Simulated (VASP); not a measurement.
# CeNiPO (P1) in VASP: single point with PBE

Aim: the single point of CeNiPO with PBE.

Program: VASP 6.6.1. These are calculated values, not measurements. Logs are shortened: lines on timing, memory, paths and dates and some standing lists are left out, and cuts for length are marked.

### 1 The cell of the first run

The typed cell holds 8 atoms: a = 4.164 Å, b = 4.214 Å, c = 8.206 Å, α = 90.66°, β = 88.73°, γ = 88.82°.

### 2 Single point, PBE

INCAR reads:

```
SYSTEM = CeNiPO
PREC = Accurate ; ENCUT = 600
EDIFF = 1E-6 ; ISMEAR = -1
SIGMA = 0.1 ; LREAL = .FALSE.
LASPH = .TRUE. ; NELM = 200
ALGO = Normal ; ISIF = 2
LWAVE = .FALSE. ; LCHARG = .FALSE.
GGA = PE ; NBANDS = 43
GGA_COMPAT = .FALSE. ; LMAXMIX = 6
```

KPOINTS reads:

```
Automatic mesh
0
Gamma
  4 4 3
  0.5 0 0
```

POSCAR reads:

```
CeNiPO
1.0
    4.1631900000      0.0434410000      0.0460130000
    0.0434410000      4.2137840000     -0.0243010000
    0.0921160000     -0.0486490000      8.2055080000
Ce Ni O P
2 2 2 2
Direct
    0.2355030000      0.2566970000      0.1539450000
    0.7369340000      0.7425910000      0.8304710000
    0.7482440000      0.2869390000      0.4979570000
    0.2623310000      0.7476270000      0.4907650000
    0.7553350000      0.2434190000      0.9915430000
    0.2420110000      0.7355880000      0.0185290000
    0.2736580000      0.2726160000      0.6245060000
    0.7595280000      0.7547470000      0.3738770000
```

Potentials or basis: VASP PAW PBE potentials, release 64 (Ce, Ni, O, P).

Command:

```bash
$ cat potpaw_PBE.64/Ce/POTCAR potpaw_PBE.64/Ni/POTCAR potpaw_PBE.64/O/POTCAR potpaw_PBE.64/P/POTCAR > POTCAR
$ mpirun -np 1 vasp_std > vasp.out
```

OUTCAR:

```text
SYSTEM = CeNiPO
   PREC = Accurate
   ENCUT = 600
   EDIFF = 1E-6
   ISMEAR = -1
   LREAL = .FALSE.
   LASPH = .TRUE.
   NELM = 200
   ISIF = 2
   GGA = PE

 ion  position               nearest neighbor table
   1  0.236  0.257  0.154-   6 2.32   5 2.43   6 2.45   5 2.52
   2  0.737  0.743  0.830-   5 2.48   5 2.50   6 2.55
   3  0.748  0.287  0.498-   7 2.21   8 2.23   7 2.44   8 2.45   4 2.78   4 2.92   4 3.07
   4  0.262  0.748  0.491-   8 2.26   7 2.29   8 2.32   7 2.46   3 2.78   3 2.92   3 3.07
   5  0.755  0.243  0.992-   1 2.43   2 2.48   2 2.50   1 2.52
   6  0.242  0.736  0.019-   1 2.32   1 2.45   2 2.55
   7  0.274  0.273  0.625-   3 2.21   4 2.29   3 2.44   4 2.46
   8  0.760  0.755  0.374-   3 2.23   4 2.26   4 2.32   3 2.45

  LATTYP: Found a triclinic cell.
 ALAT       =     5.8625111189
 B/A-ratio  =     0.7188179091
 C/A-ratio  =     1.5836456064
 COS(alpha) =     0.0009613221
 COS(beta)  =     0.3331480982
 COS(gamma) =     0.7041332377

  Lattice vectors:

 A1 = (  -4.1197490000,   4.1703430000,  -0.0703140000)
 A2 = (   0.0434410000,   4.2137840000,  -0.0243010000)
 A3 = (  -4.2553060000,   0.0052080000,  -8.2515210000)

Analysis of symmetry for initial positions (statically):
=====================================================================
 Subroutine PRICEL returns:
 Original cell was already a primitive cell.

 Routine SETGRP: Setting up the symmetry group for a
 triclinic supercell.

 Subroutine GETGRP returns: Found  1 space group operations
 (whereof  1 operations were pure point group operations)
 out of a pool of  2 trial point group operations.

The static configuration has the point symmetry C_1 .

Analysis of symmetry for dynamics (positions and initial velocities):
=====================================================================
 Subroutine PRICEL returns:
 Original cell was already a primitive cell.

 Routine SETGRP: Setting up the symmetry group for a
 triclinic supercell.

 Subroutine GETGRP returns: Found  1 space group operations
 (whereof  1 operations were pure point group operations)
 out of a pool of  2 trial point group operations.

The dynamic configuration has the point symmetry C_1 .

 Subroutine INISYM returns: Found  1 space group operations
 (whereof  1 operations are pure point group operations),
 and found     1 'primitive' translations

----------------------------------------------------------------------------------------

                                     Primitive cell

  volume of cell :     143.9090

  direct lattice vectors                    reciprocal lattice vectors
     4.163190000  0.043441000  0.046013000     0.240256405 -0.002492506 -0.002711924
     0.043441000  4.213784000 -0.024301000    -0.002492506  0.237350361  0.001435189
     0.092116000 -0.048649000  8.205508000    -0.001354637  0.000716901  0.121888817

  length of vectors
     4.163670892  4.214077984  8.206169242     0.240284638  0.237367787  0.121898452

  position of ions in fractional coordinates (direct lattice)
     0.235503000  0.256697000  0.153945000
     0.736934000  0.742591000  0.830471000
     0.748244000  0.286939000  0.497957000
     0.262331000  0.747627000  0.490765000
     0.755335000  0.243419000  0.991543000
     0.242011000  0.735588000  0.018529000
     0.273658000  0.272616000  0.624506000
     0.759528000  0.754747000  0.373877000

  ion indices of the primitive-cell ions
   primitive index   ion index
                 1           1
                 2           2
                 3           3
                 4           4
                 5           5
                 6           6
                 7           7
                 8           8

----------------------------------------------------------------------------------------

 KPOINTS: Automatic mesh

Automatic generation of k-mesh.
 Grid dimensions read from file:
 generate k-points for:    4    4    3

 Generating k-lattice:

  Cartesian coordinates                     Fractional coordinates (reciprocal lattice)
     0.060064101 -0.000623126 -0.000677981     0.250000000 -0.000000000  0.000000000
    -0.000623126  0.059337590  0.000358797    -0.000000000  0.250000000  0.000000000
    -0.000451546  0.000238967  0.040629606    -0.000000000  0.000000000  0.333333333

  Length of vectors
     0.060071159  0.059341947  0.040632817

  Shift w.r.t. Gamma in fractional coordinates (k-lattice)
     0.500000000  0.000000000  0.000000000

 Subroutine IBZKPT returns following result:
 ===========================================

 Found     24 irreducible k-points:

 Following reciprocal coordinates:
            Coordinates               Weight
  0.125000 -0.000000  0.000000      2.000000
  0.375000 -0.000000  0.000000      2.000000
  0.125000  0.250000 -0.000000      2.000000
  0.375000  0.250000 -0.000000      2.000000
 -0.375000  0.250000  0.000000      2.000000
 -0.125000  0.250000 -0.000000      2.000000
[... 16 lines left out ...]
 -0.375000 -0.250000  0.333333      2.000000
 -0.125000 -0.250000  0.333333      2.000000
   k-points           NKPTS =     24   k-points in BZ     NKDIM =     24   number of bands    NBANDS=     43
   number of dos      NEDOS =    301   number of ions     NIONS =      8
   total plane-waves  NPLWV =  90720
   dimension x,y,z NGX =    36 NGY =   36 NGZ =   70
   dimension x,y,z NGXF=    72 NGYF=   72 NGZF=  140
   ions per type =               2   2   2   2
   NGX,Y,Z   is equivalent  to a cutoff of  14.37, 14.20, 14.18 a.u.
   NGXF,Y,Z  is equivalent  to a cutoff of  28.75, 28.40, 28.36 a.u.
 SYSTEM =  CeNiPO
   PREC   = accura    normal or accurate (medium, high low for compatibility)
   ISTART =      0    job   : 0-new  1-cont  2-samecut
   ICHARG =      2    charge: 1-file 2-atom 10-const
   ISPIN  =      1    spin polarized calculation?
   LNONCOLLINEAR =      F non collinear calculations
   LSORBIT =      F    spin-orbit coupling
   LASPH  =      T    aspherical Exc in radial PAW
   ENCUT  =  600.0 eV  44.10 Ry    6.64 a.u.   8.32  8.42 16.39*2*pi/ulx,y,z
   NELM   =    200;   NELMIN=  2; NELMDL= -5     # of ELM steps
   EDIFF  = 0.1E-05   stopping-criterion for ELM
   LREAL  =      F    real-space projection
   EDIFFG = 0.1E-04   stopping-criterion for IOM
   NSW    =      0    number of steps for IOM
   IBRION =     -1    ionic relax: 0-MD 1-quasi-New 2-CG
   NFREE  =      0    steps in history (QN), initial steepest desc. (CG)
   ISIF   =      2    stress and relaxation
   ISYM   =      2    0-nonsym 1-usesym 2-fastsym
   POTIM  = 0.5000    time-step for ionic-motion
   TEBEG  =    0.0;   TEEND  =   0.0 temperature during run
   PSTRESS=    0.0 pullay stress
   NELECT =      66.0000    total number of electrons
   NUPDOWN=      -1.0000    fix difference up-down
   EMIN   =  10.00;   EMAX   =-10.00  energy-range for DOS
   EFERMI =   0.00;   METHOD = LEGACY
   ISMEAR =    -1;   SIGMA  =   0.10  broadening in eV -4-tet -1-fermi 0-gaus
   EFERMI_NEDOS =   21; number of points for ismear=-14 and -15
   IALGO  =     38    algorithm
   IMIX   =      4    mixing-type and parameters
     AMIX     =   0.40;   BMIX     =  1.00
     AMIX_MAG =   1.60;   BMIX_MAG =  1.00
  volume/ion in A,a.u.               =      17.99       121.39
  Fermi-wavevector in a.u.,A,eV,Ry     =   1.262487  2.385754 21.685957  1.593873
  Thomas-Fermi vector in A             =   2.395892
   LORBIT       =      0    0 simple, 1 ext, 2 COOP (PROOUT), +10 PAW based schemes
   GGA     = PE    functional components
   LHFCALC =     F    Hartree Fock is set to
   AEXX    =    0.0000 exact exchange contribution
   IVDW    =     0    specifies the selected vdW correction
   LEPSILON=     F    determine dielectric tensor
   LRPA    =     F    only Hartree local field effects (RPA)
 non-spin polarized calculation
  energy-cutoff  :      600.00
  volume of cell :      143.91
 maximum number of plane-waves:      4816
 NGX is ok and might be reduce to    36
   NGX = 17   NGY = 17   NGZ = 33

 number of electron      66.0000003 magnetization

 Free energy of the ion-electron system (eV)
  ---------------------------------------------------
  ext. energy  EPLUGINS =         0.00000000
  ---------------------------------------------------
  free energy    TOTEN  =       -58.11487406 eV

  energy without entropy =      -57.67997388  energy(sigma->0) =      -57.89742397

 E-fermi :   6.6657     XC(G=0): -10.5582

 val. band max:        6.6566454870   @ k =  -0.3750   0.0000   0.3333
 cond. band min:       6.7564572018   @ k =   0.3750  -0.0000   0.0000
 fundamental gap:      0.0998117147
 Fermi energy:         6.6657058866

 k-point     1 :       0.1250   -0.0000    0.0000
  band No.  band energies     occupation
      1     -28.1275      2.00000
      2     -27.9804      2.00000
      3     -12.6783      2.00000
      4     -11.4954      2.00000
      5     -10.8692      2.00000
      6     -10.7101      2.00000
[... 35 lines left out ...]
     42       7.1562      0.01472
     43       7.1688      0.01298

 k-point     2 :       0.3750   -0.0000    0.0000
  band No.  band energies     occupation
      1     -28.1089      2.00000
      2     -27.9732      2.00000
      3     -12.6234      2.00000
      4     -12.2495      2.00000
      5     -10.8103      2.00000
      6     -10.7891      2.00000
[... 35 lines left out ...]
     42       7.1500      0.01565
     43       7.1802      0.01159

 k-point     3 :       0.1250    0.2500   -0.0000
  band No.  band energies     occupation
      1     -28.1150      2.00000
      2     -27.9735      2.00000
      3     -12.7784      2.00000
      4     -12.1514      2.00000
      5     -10.8810      2.00000
      6     -10.7938      2.00000
[... 919 lines left out ...]
      6     -10.8459      2.00000
[... 35 lines left out ...]
     42       7.1316      0.01877
     43       7.1852      0.01102

 k-point    24 :      -0.1250   -0.2500    0.3333
  band No.  band energies     occupation
      1     -28.1150      2.00000
      2     -27.9735      2.00000
      3     -12.7783      2.00000
      4     -12.1518      2.00000
      5     -10.8853      2.00000
      6     -10.7871      2.00000
[... 35 lines left out ...]
     42       7.1706      0.01275
     43       7.1928      0.01023

------------------------ aborting loop because EDIFF is reached ----------------------------------------

  FORCE on cell =-STRESS in cart. coord.  units (eV):
  Direction    XX          YY          ZZ          XY          YZ          ZX
  --------------------------------------------------------------------------------------
  -------------------------------------------------------------------------------------
  Total      -12.6288574    -15.1915226    -10.5140917     -0.6948290     -0.4830135     -1.4626843
  in kB     -140.6004533   -169.1312918   -117.0562003     -7.7357176     -5.3775185    -16.2844567
  external PRESSURE =    -142.2626485 kB  Pullay stress =       0.0000000 kB

 VOLUME and BASIS-vectors are now :
 -----------------------------------------------------------------------------
  energy-cutoff  :      600.00
  volume of cell :      143.91
      direct lattice vectors                 reciprocal lattice vectors
     4.163190000  0.043441000  0.046013000     0.240256405 -0.002492506 -0.002711924
     0.043441000  4.213784000 -0.024301000    -0.002492506  0.237350361  0.001435189
     0.092116000 -0.048649000  8.205508000    -0.001354637  0.000716901  0.121888817

 POSITION                                       TOTAL-FORCE (eV/Angst)
 -----------------------------------------------------------------------------------
      1.00578      1.08441      1.26780        -0.011037     -0.084356     -1.230238
      3.17675      3.12073      6.83030         0.148382     -0.044891      1.696053
      3.17342      1.21738      4.11345         0.570220     -0.440415     -0.004378
      1.16982      3.13786      4.02088        -0.178790      0.184593      0.319257
      3.24651      1.01029      8.16495        -0.257813     -0.010495     -0.073130
      1.04120      3.10922      0.14530         0.225234      0.219032     -0.646636
      1.20866      1.13025      5.13036        -0.701795     -0.343861     -0.048243
      3.22929      3.19515      3.08446         0.205599      0.520393     -0.012685
 -----------------------------------------------------------------------------------
    total drift:                               -0.000594     -0.000428     -0.000360

  FREE ENERGIE OF THE ION-ELECTRON SYSTEM (eV)
  ---------------------------------------------------
  free  energy   TOTEN  =       -58.1148740568 eV

  energy  without entropy=      -57.6799738821  energy(sigma->0) =      -57.89742397
```

Run time: 16 min. Hardware: 1 thread of Intel Xeon (Emerald Rapids), shared host; peak memory 0.41 GiB.

What came out:

```
Free energy            : -58.1149 eV
Pressure               : -14.2 GPa
Largest force          : 1.703 eV/Å
Band gap on the k mesh : zero (bands 33 and 34 overlap by 0.90 eV)
```

Forces in eV/Å, atoms in the order of the input:
```
Ce  -0.011 -0.084 -1.230
Ce   0.148 -0.045  1.696
Ni   0.570 -0.440 -0.004
Ni  -0.179  0.185  0.319
O   -0.258 -0.010 -0.073
O    0.225  0.219 -0.647
P   -0.702 -0.344 -0.048
P    0.206  0.520 -0.013
```

Stress tensor (GPa, compression positive):
```
-14.06  -0.77  -1.63
 -0.77 -16.91  -0.54
 -1.63  -0.54 -11.71
```

Caveat: the k points lie up to 0.38 Å⁻¹ apart, too coarse for converged energies and pressures of a metal; spin-orbit coupling is left out, which moves the levels of the heavy elements; the run has no spin polarisation; semilocal functionals describe open f shells poorly, which spoils levels, moments and volumes; forces of over 1 eV/Å act on the atoms, so gaps and moduli don't describe the material at rest.

The gap in the log of VASP goes by the Fermi energy; the results here count the filled bands.